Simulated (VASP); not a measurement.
# ZrB2 (P6/mmm) in VASP: single point with PBE

Aim: the single point of ZrB2 with PBE.

Program: VASP 6.6.1. These are calculated values, not measurements. Logs are shortened: lines on timing, memory, paths and dates and some standing lists are left out, and cuts for length are marked.

## (1) The cell of the first run

The structure is hexagonal, space group P6/mmm (No. 191). Conventional cell: a = 3.193 Å, b = 3.193 Å, c = 3.458 Å, α = 90.00°, β = 90.00°, γ = 120.00°. Zr (site symmetry 6/mmm) has 12 B at 2.53 Å and 6 Zr at 3.19 Å within 3.3 Å. Within 2.4 Å of B (site symmetry -6m2) lie 3 B at 1.84 Å.

## (2) Single point, PBE

INCAR reads:

```
SYSTEM = ZrB2
ALGO = Normal
EDIFF = 1E-6
ENCUT = 500
GGA = PE
GGA_COMPAT = .FALSE.
ISIF = 2
ISMEAR = 0
LASPH = .TRUE.
LCHARG = .FALSE.
LREAL = .FALSE.
LWAVE = .FALSE.
NBANDS = 16
NELM = 120
PREC = Accurate
SIGMA = 0.05
```

KPOINTS reads:

```
k-points
0
G
  8 8 8
  0 0 0
```

POSCAR reads:

```
ZrB2
1.0
    3.1933962669      0.0000000000      0.0000000000
   -1.5966981334      2.7655622916      0.0000000000
    0.0000000000      0.0000000000      3.4576883308
Zr B
1 2
Direct
    0.0000000000      0.0000000000      0.0000000000
    0.3333333333      0.6666666667      0.5000000000
    0.6666666667      0.3333333333      0.5000000000
```

Potentials or basis: VASP PAW PBE potentials, release 64 (Zr_sv, B).

Run with:

```console
$ cat potpaw_PBE.64/Zr_sv/POTCAR potpaw_PBE.64/B/POTCAR > POTCAR
$ mpirun -np 1 vasp_std > vasp.out
```

OUTCAR:

```text
SYSTEM = ZrB2
   EDIFF = 1E-6
   ENCUT = 500
   GGA = PE
   ISIF = 2
   ISMEAR = 0
   LASPH = .TRUE.
   LREAL = .FALSE.
   NELM = 120
   PREC = Accurate

 ion  position               nearest neighbor table
   1  0.000  0.000  0.000-   2 2.53   3 2.53   2 2.53   3 2.53   3 2.53   3 2.53   2 2.53   2 2.53
                             3 2.53   3 2.53   2 2.53   2 2.53
   2  0.333  0.667  0.500-   3 1.84   3 1.84   3 1.84   1 2.53   1 2.53   1 2.53   1 2.53   1 2.53
                             1 2.53
   3  0.667  0.333  0.500-   2 1.84   2 1.84   2 1.84   1 2.53   1 2.53   1 2.53   1 2.53   1 2.53
                             1 2.53

  LATTYP: Found a hexagonal cell.
 ALAT       =     3.1933962669
 C/A-ratio  =     1.0827620633

  Lattice vectors:

 A1 = (   3.1933962669,   0.0000000000,   0.0000000000)
 A2 = (  -1.5966981334,   2.7655622916,   0.0000000000)
 A3 = (   0.0000000000,   0.0000000000,   3.4576883308)

Analysis of symmetry for initial positions (statically):
=====================================================================
 Subroutine PRICEL returns:
 Original cell was already a primitive cell.

 Routine SETGRP: Setting up the symmetry group for a
 hexagonal supercell.

 Subroutine GETGRP returns: Found 24 space group operations
 (whereof 24 operations were pure point group operations)
 out of a pool of 24 trial point group operations.

The static configuration has the point symmetry D_6h.

Analysis of symmetry for dynamics (positions and initial velocities):
=====================================================================
 Subroutine PRICEL returns:
 Original cell was already a primitive cell.

 Routine SETGRP: Setting up the symmetry group for a
 hexagonal supercell.

 Subroutine GETGRP returns: Found 24 space group operations
 (whereof 24 operations were pure point group operations)
 out of a pool of 24 trial point group operations.

The dynamic configuration has the point symmetry D_6h.

 Subroutine INISYM returns: Found 24 space group operations
 (whereof 24 operations are pure point group operations),
 and found     1 'primitive' translations

----------------------------------------------------------------------------------------

                                     Primitive cell

  volume of cell :      30.5367

  direct lattice vectors                    reciprocal lattice vectors
     3.193396267  0.000000000  0.000000000     0.313146229  0.180795060  0.000000000
    -1.596698133  2.765562292  0.000000000     0.000000000  0.361590120  0.000000000
     0.000000000  0.000000000  3.457688331     0.000000000  0.000000000  0.289210566
[... 90 lines left out ...]
   IBRION =     -1    ionic relax: 0-MD 1-quasi-New 2-CG
   NFREE  =      0    steps in history (QN), initial steepest desc. (CG)
   ISIF   =      2    stress and relaxation
   ISYM   =      2    0-nonsym 1-usesym 2-fastsym
   POTIM  = 0.5000    time-step for ionic-motion
   TEBEG  =    0.0;   TEEND  =   0.0 temperature during run
   PSTRESS=    0.0 pullay stress
   NELECT =      18.0000    total number of electrons
   NUPDOWN=      -1.0000    fix difference up-down
   EMIN   =  10.00;   EMAX   =-10.00  energy-range for DOS
   EFERMI =   0.00;   METHOD = LEGACY
   ISMEAR =     0;   SIGMA  =   0.05  broadening in eV -4-tet -1-fermi 0-gaus
   EFERMI_NEDOS =   21; number of points for ismear=-14 and -15
   IALGO  =     38    algorithm
   IMIX   =      4    mixing-type and parameters
     AMIX     =   0.40;   BMIX     =  1.00
     AMIX_MAG =   1.60;   BMIX_MAG =  1.00
  volume/ion in A,a.u.               =      10.18        68.69
  Fermi-wavevector in a.u.,A,eV,Ry     =   1.372645  2.593923 25.635483  1.884155
  Thomas-Fermi vector in A             =   2.498234
   LORBIT       =      0    0 simple, 1 ext, 2 COOP (PROOUT), +10 PAW based schemes
   GGA     = PE    functional components
   LHFCALC =     F    Hartree Fock is set to
   AEXX    =    0.0000 exact exchange contribution
   IVDW    =     0    specifies the selected vdW correction
   LEPSILON=     F    determine dielectric tensor
   LRPA    =     F    only Hartree local field effects (RPA)
 non-spin polarized calculation
 Gauss-broadening in eV      SIGMA  =   0.05
  energy-cutoff  :      500.00
  volume of cell :       30.54
 maximum number of plane-waves:       786
 NGX is ok and might be reduce to    24
   NGX = 11   NGY = 11   NGZ = 13

 number of electron      18.0000000 magnetization

 Free energy of the ion-electron system (eV)
  ---------------------------------------------------
  ext. energy  EPLUGINS =         0.00000000
  ---------------------------------------------------
  free energy    TOTEN  =       -24.95477148 eV

  energy without entropy =      -24.95411473  energy(sigma->0) =      -24.95444311

 E-fermi :  10.5933     XC(G=0): -12.4801

 val. band max:       10.4044059177   @ k =   0.1250   0.0000   0.3750
 cond. band min:      10.6009701166   @ k =   0.1250   0.1250   0.2500
 fundamental gap:      0.1965641989
 Fermi energy:        10.5932897777

 k-point     1 :       0.0000    0.0000    0.0000
  band No.  band energies     occupation
      1     -37.9533      2.00000
      2     -16.1277      2.00000
      3     -15.6220      2.00000
      4     -15.6220      2.00000
      5      -2.1211      2.00000
      6       7.7635      2.00000
[... 433 lines left out ...]
      3     -16.1735      2.00000
      4     -15.7749      2.00000
      5       0.5155      2.00000
      6       3.4687      2.00000
[... 8 lines left out ...]
     15      18.9876      0.00000
     16      21.9787      0.00000

 [... further k-points ...]

------------------------ aborting loop because EDIFF is reached ----------------------------------------

  FORCE on cell =-STRESS in cart. coord.  units (eV):
  Direction    XX          YY          ZZ          XY          YZ          ZX
  --------------------------------------------------------------------------------------
  -------------------------------------------------------------------------------------
  Total       -0.1891863     -0.1891863      1.6816117     -0.0000000      0.0000000      0.0000000
  in kB       -9.9260872     -9.9260872     88.2295793     -0.0000000      0.0000000      0.0000000
  external PRESSURE =      22.7924683 kB  Pullay stress =       0.0000000 kB

 VOLUME and BASIS-vectors are now :
 -----------------------------------------------------------------------------
  energy-cutoff  :      500.00
  volume of cell :       30.54
      direct lattice vectors                 reciprocal lattice vectors
     3.193396267  0.000000000  0.000000000     0.313146229  0.180795060  0.000000000
    -1.596698133  2.765562292  0.000000000     0.000000000  0.361590120  0.000000000
     0.000000000  0.000000000  3.457688331     0.000000000  0.000000000  0.289210566

 POSITION                                       TOTAL-FORCE (eV/Angst)
 -----------------------------------------------------------------------------------
      0.00000      0.00000      0.00000        -0.000000     -0.000000     -0.000000
     -0.00000      1.84371      1.72884         0.000000     -0.000000     -0.000000
      1.59670      0.92185      1.72884         0.000000      0.000000      0.000000
 -----------------------------------------------------------------------------------
    total drift:                               -0.000000      0.000000     -0.000000

  FREE ENERGIE OF THE ION-ELECTRON SYSTEM (eV)
  ---------------------------------------------------
  free  energy   TOTEN  =       -24.9547714840 eV

  energy  without entropy=      -24.9541147330  energy(sigma->0) =      -24.95444311
```

OSZICAR:

```text
N       E                     dE             d eps       ncg     rms          rms(c)
DAV:   1     0.100435558959E+03    0.10044E+03   -0.95619E+03  1600   0.110E+03
DAV:   2    -0.235383342466E+02   -0.12397E+03   -0.11913E+03  2080   0.285E+02
DAV:   3    -0.274775657316E+02   -0.39392E+01   -0.39234E+01  2448   0.437E+01
DAV:   4    -0.275278934567E+02   -0.50328E-01   -0.50318E-01  2024   0.458E+00
DAV:   5    -0.275286429694E+02   -0.74951E-03   -0.74951E-03  2320   0.417E-01    0.222E+01
DAV:   6    -0.250011347600E+02    0.25275E+01   -0.55821E+00  2016   0.159E+01    0.901E+00
DAV:   7    -0.249553819791E+02    0.45753E-01   -0.61933E-01  2208   0.491E+00    0.321E+00
DAV:   8    -0.249578521863E+02   -0.24702E-02   -0.85174E-02  1888   0.238E+00    0.411E-01
DAV:   9    -0.249549669295E+02    0.28853E-02   -0.14720E-02  1952   0.913E-01    0.195E-01
DAV:  10    -0.249547660371E+02    0.20089E-03   -0.11267E-03  1936   0.306E-01    0.337E-02
DAV:  11    -0.249547732787E+02   -0.72415E-05   -0.48206E-05  2224   0.647E-02    0.103E-02
DAV:  12    -0.249547715124E+02    0.17662E-05   -0.21814E-06  1528   0.133E-02    0.476E-03
DAV:  13    -0.249547714840E+02    0.28373E-07   -0.18947E-07   992   0.399E-03
   1 F= -.24954771E+02 E0= -.24954443E+02  d E =-.656751E-03
```

stdout:

```text
POSCAR found type information on POSCAR ZrB
 POSCAR found :  2 types and       3 ions
 scaLAPACK will be used
 LDA part: xc-table for (Slater+PW92), standard interpolation
 POSCAR, INCAR and KPOINTS ok, starting setup
 FFT: planning ... GRIDC
 FFT: planning ... GRID_SOFT
 FFT: planning ... GRID
 WAVECAR not read
 entering main loop
```

Wall time 8.1 s (1 thread of Intel Xeon 6975P-C (Granite Rapids), shared host); peak memory 0.15 GiB.

Results:

| Item | Value |
| --- | --- |
| Free energy | -24.9548 eV |
| Pressure | 2.3 GPa |
| Band gap on the k mesh | zero (bands 9 and 10 overlap by 0.35 eV) |
